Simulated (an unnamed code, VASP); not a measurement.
**KTaO3: VASP beside the unnamed code**

```xyz
5
Lattice="4.0385 -0.4322 -0.4322 -0.4322 4.0385 -0.4322 -0.4322 -0.4322 4.0385" Properties=species:S:1:pos:R:3 pbc="T T T"
K     1.5871    1.5871    1.5871
Ta    0.0000    0.0000    0.0000
O     2.0192   -0.2161   -0.2161
O    -0.2161    2.0192   -0.2161
O    -0.2161   -0.2161    2.0192
```

Alike in both runs: task single point; functional r2SCAN; k mesh 6 × 6 × 6; occupations gaussian, width 0.05 eV; no spin polarisation.

|  | VASP | unnamed code |
| --- | --- | --- |
| version | VASP 6.6.1 | unnamed code |
| potentials or method | VASP PAW PBE potentials, release 64 (K_sv, Ta_pv, O) | scalar-relativistic, plane waves, PAW |
| plane-wave cutoff (eV) | 520 | 500 |
| valence electrons in the cell | 38 | 40 |

|  | VASP | unnamed code | unnamed code less VASP |
| --- | --- | --- | --- |
| gap on the k mesh at the Fermi level (eV) | 0.56 | 0.59 | +0.026 |
| least direct gap on the mesh (eV) | 0.80 | 0.82 | +0.022 |
| pressure (GPa) | 0.1 | -0.9 | -1.01 |
| traceless stress, the component that is largest in VASP (GPa) | 23.96 | 23.85 | -0.109 |

VASP's potentials were made for PBE, not for r2SCAN. VASP's potentials hold 38 valence electrons a cell and the unnamed code's 40, so a difference there can come from the potentials and not from the codes.

Neither program's run includes spin-orbit coupling.

Cost of the runs:

|  | VASP | unnamed code |
| --- | --- | --- |
| wall time | not given | 4.4 s |
| run on | 1 core | 1 thread |
| processor | Intel Xeon 6975P-C (Granite Rapids) | virtual AMD Turin (Zen 5) |
| launch command | `mpirun -np 1 vasp_std > vasp.out` | `dft run input.yaml --threads 1 --pin off --max-ram 2560MiB --backend cpu --events-out ev --progress --plain --runs-dir out` |

Each run was timed once on a host shared with other jobs, which can slow it. A time includes anything else that the run computed. The unnamed code was a development build. These times show the scale of the cost.
